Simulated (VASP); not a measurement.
Crystal: Na.

```xyz
1
Lattice="-2.1410 2.1410 2.1410 2.1410 -2.1410 2.1410 2.1410 2.1410 -2.1410" Properties=species:S:1:pos:R:3 pbc="T T T"
Na    0.0000    0.0000    0.0000
```

- Program: VASP 6.6.1
- Task: relaxation of cell and atoms
- Functional: PBE
- Potentials or basis: VASP PAW PBE potentials, release 64 (Na_pv)
- Cutoff: 500 eV
- k mesh: 14 × 14 × 14
- Occupations: gaussian, width 0.1 eV
- Spin: no spin polarisation

At the start: pressure -0.4 GPa; volume 39.26 Å³/atom.

Where does the relaxation end?

Over 4 steps the energy falls by 3.3 meV/atom and the volume is 36.91 Å³/atom (-6.0 %); space group Im-3m (No. 229, to 0.1 Å) before and after.

The path:
```tsv
step	energy change (eV)	largest force (eV/Å)	pressure (GPa)	volume (Å³)
1	0.0000	0.0000	-0.44	39.26
2	-0.0015	0.0000	-0.34	38.64
3	-0.0033	0.0000	0.02	36.84
4	-0.0033	0.0000	0.00	36.91
```

Final structure:
```
Na
1.0
    -2.09750    2.09750    2.09750
     2.09750   -2.09750    2.09750
     2.09750    2.09750   -2.09750
Na
1
Direct
  0.00000 0.00000 0.00000
```

The PBE cell relaxation behind this took 78 s on one MPI rank of Intel Xeon 8259CL. Launch command: `mpirun -np 1 vasp_std > vasp.out`. The host was shared, so the time is rough.
